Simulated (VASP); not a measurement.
# TaBiO in VASP: notebook

Runs on TaBiO. Level: PBE. Tasks: single point.

Everything below comes from runs of VASP 6.6.1. Logs are shortened: lines on timing, memory, paths and dates and some standing lists are left out, and cuts for length are marked.

## 1. The cell of the first run

Symmetry: I4mm, No. 107, tetragonal system. The conventional cell has a = 4.108 Å, b = 4.108 Å, c = 8.260 Å, α = 90.00°, β = 90.00°, γ = 90.00°. Ta (site symmetry 4mm) has 1 O at 1.74 Å within 2.3 Å. Bi (site symmetry 4mm) has 5 Ta at 3.02 to 3.30 Å and 5 O at 3.04 to 3.23 Å and 4 Bi at 4.11 Å within 4.2 Å. Within 2.3 Å of O (site symmetry 4mm) lie 1 Ta at 1.74 Å.

The cell was generated, and may not be a known phase.

## 2. Single point, PBE

Contents of INCAR:

```
PREC     = Accurate       # precision mode
ENCUT    = 600            # plane-wave cutoff, eV
EDIFF    = 1E-6           # SCF threshold, eV
ISMEAR   = 0              # smearing method
SIGMA    = 0.15           # smearing width, eV
LREAL    = F              # projectors in reciprocal space
LASPH    = T              # aspherical terms in the spheres
NELM     = 120            # most SCF steps
ALGO     = Normal         # electronic algorithm
ISIF     = 2              # what is computed and relaxed
LWAVE    = F              # write WAVECAR
LCHARG   = T              # write CHGCAR
GGA      = PE             # functional
LELF     = T              # ELF
LVHAR    = T            
NBANDS   = 23             # bands
GGA_COMPAT= F
```

Contents of KPOINTS:

```
Automatic mesh
0
Gamma
  5 5 5
```

Contents of POSCAR:

```
TaBiO
1.0
   -2.0540415683      2.0540415683      4.1302239302
    2.0540415683     -2.0540415683      4.1302239302
    2.0540415683      2.0540415683     -4.1302239302
Ta Bi O
1 1 1
Direct
    0.4922486605      0.4922486605      0.0000000000
    0.0931283223      0.0931283223      0.0000000000
    0.7025618272      0.7025618272      0.0000000000
```

Potentials or basis: VASP PAW PBE potentials, release 64 (Ta_pv, Bi_d, O).

The run is started by

```sh
$ cat potpaw_PBE.64/Ta_pv/POTCAR potpaw_PBE.64/Bi_d/POTCAR potpaw_PBE.64/O/POTCAR > POTCAR
$ mpirun -np 1 vasp_std > vasp.out
```

OUTCAR:

```text
PREC = Accurate
   ENCUT = 600
   EDIFF = 1E-6
   ISMEAR = 0
   LREAL = F
   LASPH = T
   NELM = 120
   ISIF = 2
   GGA = PE

 ion  position               nearest neighbor table
   1  0.492  0.492  0.000-   3 1.74   2 3.02   2 3.02   2 3.02   2 3.02   2 3.30
   2  0.093  0.093  0.000-   1 3.02   1 3.02   1 3.02   1 3.02   1 3.30
   3  0.703  0.703  0.000-   1 1.74

  LATTYP: Found a body centered tetragonal cell.
 ALAT       =     4.1080831366
 C/A-ratio  =     2.0107791361

  Lattice vectors:

 A1 = (  -2.0540415683,   2.0540415683,   4.1302239302)
 A2 = (   2.0540415683,  -2.0540415683,   4.1302239302)
 A3 = (   2.0540415683,   2.0540415683,  -4.1302239302)

Analysis of symmetry for initial positions (statically):
=====================================================================
 Subroutine PRICEL returns:
 Original cell was already a primitive cell.

 Routine SETGRP: Setting up the symmetry group for a
 body centered tetragonal supercell.

 Subroutine GETGRP returns: Found  8 space group operations
 (whereof  8 operations were pure point group operations)
 out of a pool of 16 trial point group operations.

The static configuration has the point symmetry C_4v.

Analysis of symmetry for dynamics (positions and initial velocities):
=====================================================================
 Subroutine PRICEL returns:
 Original cell was already a primitive cell.

 Routine SETGRP: Setting up the symmetry group for a
 body centered tetragonal supercell.

 Subroutine GETGRP returns: Found  8 space group operations
 (whereof  8 operations were pure point group operations)
 out of a pool of 16 trial point group operations.

The dynamic configuration has the point symmetry C_4v.

 Subroutine INISYM returns: Found  8 space group operations
 (whereof  8 operations are pure point group operations),
 and found     1 'primitive' translations

----------------------------------------------------------------------------------------

                                     Primitive cell

  volume of cell :      69.7031

  direct lattice vectors                    reciprocal lattice vectors
    -2.054041568  2.054041568  4.130223930     0.000000000  0.243422532  0.121058811
     2.054041568 -2.054041568  4.130223930     0.243422532  0.000000000  0.121058811
     2.054041568  2.054041568 -4.130223930     0.243422532  0.243422532  0.000000000

  length of vectors
     5.049447816  5.049447816  5.049447816     0.271863504  0.271863504  0.344251447

  position of ions in fractional coordinates (direct lattice)
     0.492248661  0.492248661  0.000000000
     0.093128322  0.093128322  0.000000000
     0.702561827  0.702561827  0.000000000

  ion indices of the primitive-cell ions
   primitive index   ion index
                 1           1
                 2           2
                 3           3

----------------------------------------------------------------------------------------

 KPOINTS: Automatic mesh

Automatic generation of k-mesh.
 Grid dimensions read from file:
 generate k-points for:    5    5    5

 Generating k-lattice:

  Cartesian coordinates                     Fractional coordinates (reciprocal lattice)
     0.000000000  0.048684506  0.024211762     0.200000000  0.000000000  0.000000000
     0.048684506  0.000000000  0.024211762     0.000000000  0.200000000  0.000000000
     0.048684506  0.048684506  0.000000000     0.000000000  0.000000000  0.200000000

  Length of vectors
     0.054372701  0.054372701  0.068850289

  Shift w.r.t. Gamma in fractional coordinates (k-lattice)
     0.000000000  0.000000000  0.000000000

 Subroutine IBZKPT returns following result:
 ===========================================

 Found     18 irreducible k-points:

 Following reciprocal coordinates:
            Coordinates               Weight
  0.000000  0.000000  0.000000      1.000000
  0.200000 -0.000000  0.000000      8.000000
  0.400000 -0.000000  0.000000      8.000000
  0.200000  0.200000  0.000000      8.000000
  0.400000  0.200000  0.000000     16.000000
 -0.400000  0.200000  0.000000     16.000000
[... 10 lines left out ...]
 -0.400000  0.400000  0.400000      4.000000
 -0.400000 -0.400000  0.400000      2.000000
   k-points           NKPTS =     18   k-points in BZ     NKDIM =     18   number of bands    NBANDS=     23
   number of dos      NEDOS =    301   number of ions     NIONS =      3
   total plane-waves  NPLWV =  64000
   dimension x,y,z NGX =    40 NGY =   40 NGZ =   40
   dimension x,y,z NGXF=    80 NGYF=   80 NGZF=   80
   ions per type =               1   1   1
   NGX,Y,Z   is equivalent  to a cutoff of  13.17, 13.17, 13.17 a.u.
   NGXF,Y,Z  is equivalent  to a cutoff of  26.34, 26.34, 26.34 a.u.
 SYSTEM =  unknown system
   PREC   = accura    normal or accurate (medium, high low for compatibility)
   ISTART =      0    job   : 0-new  1-cont  2-samecut
   ICHARG =      2    charge: 1-file 2-atom 10-const
   ISPIN  =      1    spin polarized calculation?
   LNONCOLLINEAR =      F non collinear calculations
   LSORBIT =      F    spin-orbit coupling
   LASPH  =      T    aspherical Exc in radial PAW
   ENCUT  =  600.0 eV  44.10 Ry    6.64 a.u.  10.09 10.09 10.09*2*pi/ulx,y,z
   NELM   =    120;   NELMIN=  2; NELMDL= -5     # of ELM steps
   EDIFF  = 0.1E-05   stopping-criterion for ELM
   LREAL  =      F    real-space projection
   EDIFFG = 0.1E-04   stopping-criterion for IOM
   NSW    =      0    number of steps for IOM
   IBRION =     -1    ionic relax: 0-MD 1-quasi-New 2-CG
   NFREE  =      0    steps in history (QN), initial steepest desc. (CG)
   ISIF   =      2    stress and relaxation
   ISYM   =      2    0-nonsym 1-usesym 2-fastsym
   POTIM  = 0.5000    time-step for ionic-motion
   TEBEG  =    0.0;   TEEND  =   0.0 temperature during run
   PSTRESS=    0.0 pullay stress
   NELECT =      32.0000    total number of electrons
   NUPDOWN=      -1.0000    fix difference up-down
   EMIN   =  10.00;   EMAX   =-10.00  energy-range for DOS
   EFERMI =   0.00;   METHOD = LEGACY
   ISMEAR =     0;   SIGMA  =   0.15  broadening in eV -4-tet -1-fermi 0-gaus
   EFERMI_NEDOS =   21; number of points for ismear=-14 and -15
   IALGO  =     38    algorithm
   IMIX   =      4    mixing-type and parameters
     AMIX     =   0.40;   BMIX     =  1.00
     AMIX_MAG =   1.60;   BMIX_MAG =  1.00
  volume/ion in A,a.u.               =      23.23       156.79
  Fermi-wavevector in a.u.,A,eV,Ry     =   1.262915  2.386563 21.700673  1.594954
  Thomas-Fermi vector in A             =   2.396299
   LORBIT       =      0    0 simple, 1 ext, 2 COOP (PROOUT), +10 PAW based schemes
   GGA     = PE    functional components
   LHFCALC =     F    Hartree Fock is set to
   AEXX    =    0.0000 exact exchange contribution
   IVDW    =     0    specifies the selected vdW correction
   LEPSILON=     F    determine dielectric tensor
   LRPA    =     F    only Hartree local field effects (RPA)
 non-spin polarized calculation
 Gauss-broadening in eV      SIGMA  =   0.15
  energy-cutoff  :      600.00
  volume of cell :       69.70
 maximum number of plane-waves:      2365
   NGX = 21   NGY = 21   NGZ = 21

 number of electron      32.0000002 magnetization

 Free energy of the ion-electron system (eV)
  ---------------------------------------------------
  ext. energy  EPLUGINS =         0.00000000
  ---------------------------------------------------
  free energy    TOTEN  =       -21.53749992 eV

  energy without entropy =      -21.52752521  energy(sigma->0) =      -21.53251257

 E-fermi :   4.9426     XC(G=0): -10.0121

 val. band max:        4.6369245725   @ k =  -0.2000   0.2000   0.2000
 cond. band min:       4.9667221573   @ k =   0.2000  -0.0000   0.0000
 fundamental gap:      0.3297975848
 Fermi energy:         4.9426492950

 k-point     1 :       0.0000    0.0000    0.0000
  band No.  band energies     occupation
      1     -31.3384      2.00000
      2     -30.6902      2.00000
      3     -30.6902      2.00000
      4     -17.5374      2.00000
      5     -17.5083      2.00000
      6     -17.3865      2.00000
[... 15 lines left out ...]
     22       8.5707      0.00000
     23      11.5174      0.00000

 k-point     2 :       0.2000   -0.0000    0.0000
  band No.  band energies     occupation
      1     -31.3385      2.00000
      2     -30.6962      2.00000
      3     -30.6904      2.00000
      4     -17.5351      2.00000
      5     -17.4996      2.00000
      6     -17.3916      2.00000
[... 15 lines left out ...]
     22      10.1313      0.00000
     23      11.4266      0.00000

 k-point     3 :       0.4000   -0.0000    0.0000
  band No.  band energies     occupation
      1     -31.3386      2.00000
      2     -30.7058      2.00000
      3     -30.6907      2.00000
      4     -17.5311      2.00000
      5     -17.4863      2.00000
      6     -17.3987      2.00000
[... 15 lines left out ...]
     22      10.5260      0.00000
     23      11.1697      0.00000

 k-point     4 :       0.2000    0.2000    0.0000
  band No.  band energies     occupation
      1     -31.3389      2.00000
      2     -30.6967      2.00000
      3     -30.6953      2.00000
      4     -17.5366      2.00000
      5     -17.4909      2.00000
      6     -17.3925      2.00000
[... 15 lines left out ...]
     22      10.5682      0.00000
     23      11.9917      0.00000

 k-point     5 :       0.4000    0.2000    0.0000
  band No.  band energies     occupation
      1     -31.3386      2.00000
      2     -30.7049      2.00000
      3     -30.6956      2.00000
      4     -17.5391      2.00000
      5     -17.4774      2.00000
      6     -17.3966      2.00000
[... 15 lines left out ...]
     22      10.8013      0.00000
     23      11.8846      0.00000

 k-point     6 :      -0.4000    0.2000    0.0000
  band No.  band energies     occupation
      1     -31.3381      2.00000
      2     -30.7049      2.00000
      3     -30.6955      2.00000
      4     -17.5392      2.00000
      5     -17.4773      2.00000
      6     -17.3965      2.00000
[... 15 lines left out ...]
     22       9.9204      0.00000
     23      11.1539      0.00000

 k-point     7 :      -0.2000    0.2000    0.0000
  band No.  band energies     occupation
      1     -31.3380      2.00000
      2     -30.6967      2.00000
      3     -30.6951      2.00000
      4     -17.5368      2.00000
      5     -17.4908      2.00000
      6     -17.3926      2.00000
[... 197 lines left out ...]
     22      11.2157      0.00000
     23      13.1376      0.00000

 k-point    15 :      -0.2000   -0.4000    0.2000
  band No.  band energies     occupation
      1     -31.3402      2.00000
      2     -30.6963      2.00000
      3     -30.6906      2.00000
      4     -17.5348      2.00000
      5     -17.5000      2.00000
      6     -17.3904      2.00000
[... 15 lines left out ...]
     22      11.2203      0.00000
     23      12.4154      0.00000

 k-point    16 :      -0.2000   -0.2000    0.2000
  band No.  band energies     occupation
      1     -31.3397      2.00000
      2     -30.6903      2.00000
      3     -30.6903      2.00000
      4     -17.5372      2.00000
      5     -17.5086      2.00000
      6     -17.3858      2.00000
[... 15 lines left out ...]
     22       9.8986      0.00000
     23      11.9834      0.00000

 k-point    17 :      -0.4000    0.4000    0.4000
  band No.  band energies     occupation
      1     -31.3412      2.00000
      2     -30.6965      2.00000
      3     -30.6907      2.00000
      4     -17.5346      2.00000
      5     -17.5002      2.00000
      6     -17.3897      2.00000
[... 15 lines left out ...]
     22      11.3470      0.00000
     23      12.7011      0.00000

 k-point    18 :      -0.4000   -0.4000    0.4000
  band No.  band energies     occupation
      1     -31.3418      2.00000
      2     -30.6906      2.00000
      3     -30.6906      2.00000
      4     -17.5368      2.00000
      5     -17.5090      2.00000
      6     -17.3905      2.00000
[... 15 lines left out ...]
     22      11.1160      0.00000
     23      12.8758      0.00000

------------------------ aborting loop because EDIFF is reached ----------------------------------------

  FORCE on cell =-STRESS in cart. coord.  units (eV):
  Direction    XX          YY          ZZ          XY          YZ          ZX
  --------------------------------------------------------------------------------------
  -------------------------------------------------------------------------------------
  Total        0.1146472      0.1146472      0.7990273      0.0000000      0.0000000      0.0000000
  in kB        2.6352516      2.6352516     18.3662349      0.0000000      0.0000000      0.0000000
  external PRESSURE =       7.8789127 kB  Pullay stress =       0.0000000 kB

 VOLUME and BASIS-vectors are now :
 -----------------------------------------------------------------------------
  energy-cutoff  :      600.00
  volume of cell :       69.70
      direct lattice vectors                 reciprocal lattice vectors
    -2.054041568  2.054041568  4.130223930     0.000000000  0.243422532  0.121058811
     2.054041568 -2.054041568  4.130223930     0.243422532  0.000000000  0.121058811
     2.054041568  2.054041568 -4.130223930     0.243422532  0.243422532  0.000000000

 POSITION                                       TOTAL-FORCE (eV/Angst)
 -----------------------------------------------------------------------------------
      0.00000      0.00000      4.06619         0.000000      0.000000     -0.398236
      0.00000      0.00000      0.76928        -0.000000     -0.000000      0.009286
      0.00000      0.00000      5.80348         0.000000      0.000000      0.388951
 -----------------------------------------------------------------------------------
    total drift:                                0.000001      0.000001      0.001749

  FREE ENERGIE OF THE ION-ELECTRON SYSTEM (eV)
  ---------------------------------------------------
  free  energy   TOTEN  =       -21.5374999246 eV

  energy  without entropy=      -21.5275252145  energy(sigma->0) =      -21.53251257
```

Run time: 64 s. Hardware: 1 thread of Intel Xeon (Emerald Rapids), shared host; peak memory 0.26 GiB.

What came out:

```yaml
Free_energy: -21.5375 eV
Pressure: 0.8 GPa
Largest_force: 0.398 eV/Å
Band_gap_on_the_k_mesh: zero (bands 16 and 17 overlap by 0.26 eV)
```

Forces in eV/Å, atoms in the order of the input:
```
Ta   0.000  0.000 -0.398
Bi   0.000  0.000  0.009
O    0.000  0.000  0.389
```

Caveat: spin-orbit coupling is left out, which moves the levels of the heavy elements.

## 3. Single point, PBE

This run uses another cell than the first one, of 23.44 Å³/atom.

Contents of INCAR:

```
SYSTEM = TaBiO
ALGO     = Normal         ! electronic algorithm
EDIFF    = 1E-6           ! SCF threshold, eV
ENCUT    = 600            ! plane-wave cutoff, eV
GGA      = PE             ! functional
GGA_COMPAT= .False.      
ISIF     = 2              ! what is computed and relaxed
ISMEAR   = 0              ! smearing method
LASPH    = .True.         ! aspherical terms in the spheres
LCHARG   = .True.         ! write CHGCAR
LELF     = .True.         ! ELF
LREAL    = .False.        ! projectors in reciprocal space
LVHAR    = .True.       
LWAVE    = .False.        ! write WAVECAR
NBANDS   = 23             ! bands
NELM     = 120            ! most SCF steps
PREC     = Accurate       ! precision mode
SIGMA    = 0.15           ! smearing width, eV
```

Contents of KPOINTS:

```
k-points
0
Gamma
  4 4 4
  0 0 0
```

Contents of POSCAR:

```
TaBiO
1.0
    0.0000000000      2.9144318147      4.1412185633
    2.9126793238      0.0000000000      4.1412185633
    2.9126793238      2.9144318147      0.0000000000
Ta Bi O
1 1 1
Direct
    0.0465521265      0.0465521265      0.9534478735
    0.4460933890      0.4460933890      0.5539066110
    0.8370575946      0.8370575946      0.1629424054
```

Potentials or basis: VASP PAW PBE potentials, release 64 (Ta_pv, Bi_d, O).

The run is started by

```sh
$ cat potpaw_PBE.64/Ta_pv/POTCAR potpaw_PBE.64/Bi_d/POTCAR potpaw_PBE.64/O/POTCAR > POTCAR
$ mpirun -np 1 vasp_std > vasp.out
```

Run time: 77 s. Hardware: 1 thread of Intel Xeon (Emerald Rapids), shared host; peak memory 0.25 GiB.

Results (log left out):

```
Free energy            : -21.4967 eV
Pressure               : 0.5 GPa
Largest force          : 0.425 eV/Å
Band gap on the k mesh : zero (bands 16 and 17 overlap by 0.21 eV)
```

Forces in eV/Å, atoms in the order of the input:
```
Ta   0.000  0.000  0.425
Bi   0.000  0.000 -0.003
O    0.000  0.000 -0.422
```

Stress tensor (GPa, compression positive):
```
-0.04  0.00  0.00
 0.00 -0.13  0.00
 0.00  0.00  1.61
```

Levels at points of the mesh, in eV from the Fermi level:
| k point | band 14 | band 15 | band 16 | band 17 | band 18 | band 19 |
| --- | --- | --- | --- | --- | --- | --- |
| (0.00, 0.00, 0.00) | -1.21 | -1.08 | 0.19 | 1.00 | 1.00 | 1.24 |
| (0.50, 0.00, 0.00) | -4.28 | -2.07 | -1.08 | 0.65 | 0.82 | 1.89 |
| (0.50, 0.50, 0.00) | -2.71 | -1.42 | 0.24 | 0.72 | 0.73 | 1.78 |
| (0.50, 0.00, 0.50) | -1.31 | -1.16 | -1.16 | 0.66 | 0.97 | 1.13 |
| (0.00, 0.50, 0.50) | -1.30 | -1.16 | -1.16 | 0.66 | 0.97 | 1.13 |

Caveat: the k points lie up to 0.43 Å⁻¹ apart; spin-orbit coupling is left out, which moves the levels of the heavy elements.

The gap in the log of VASP goes by the Fermi energy; the results here count the filled bands.